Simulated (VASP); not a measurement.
Wanted: the native input for a VASP 6.6.1 run.

```
Task                   : single point
Functional             : PBE
Potentials or basis    : VASP PAW PBE potentials, release 64 (Si)
Cutoff                 : 400 eV
k mesh                 : 17 × 17 × 1
Occupations            : fermi-dirac, width 0.05 eV
Spin                   : no spin polarisation
Dipole correction      : yes
Further INCAR settings : ALGO = Normal; EDIFF = 1e-06; NBANDS = 8; NELMDL = -8
```

The structure of Si lies in POSCAR:

```
Si
1.0
    2.4066861175      0.0000000000      0.0000000000
    0.0000000000      2.4066861175      0.0000000000
    0.0000000000      0.0000000000     16.0000000000
Si
1
Direct
    0.0000000000      0.0000000000      0.5000000000
```

The input as run:

INCAR

```
SYSTEM = Si
ALGO = Normal ; DIPOL = 0.5 0.5 0.500
EDIFF = 1E-6 ; ENCUT = 400
GGA = PE ; GGA_COMPAT = .False.
IDIPOL = 3 ; ISIF = 2
ISMEAR = -1 ; LASPH = .True.
LCHARG = .True. ; LDIPOL = .True.
LELF = .True. ; LREAL = .False.
LVACPOTAV = .True. ; LVHAR = .True.
LWAVE = .False. ; NBANDS = 8
NELM = 120 ; NELMDL = -8
PREC = Accurate ; SIGMA = 0.05
```

KPOINTS

```
k-points
0
Gamma
  17 17 1
  0 0 0
```

Potentials or basis: VASP PAW PBE potentials, release 64 (Si).

The run is started by

```console
$ cat potpaw_PBE.64/Si/POTCAR > POTCAR
$ mpirun -np 1 vasp_std > vasp.out
```

Results of the run:

| Item | Value |
| --- | --- |
| Band gap on the k mesh | zero (bands 2 and 3 overlap by 1.15 eV) |

Run time: 16 s on 1 thread of Intel Xeon 8481C, on a shared host, peak memory 0.17 GiB.
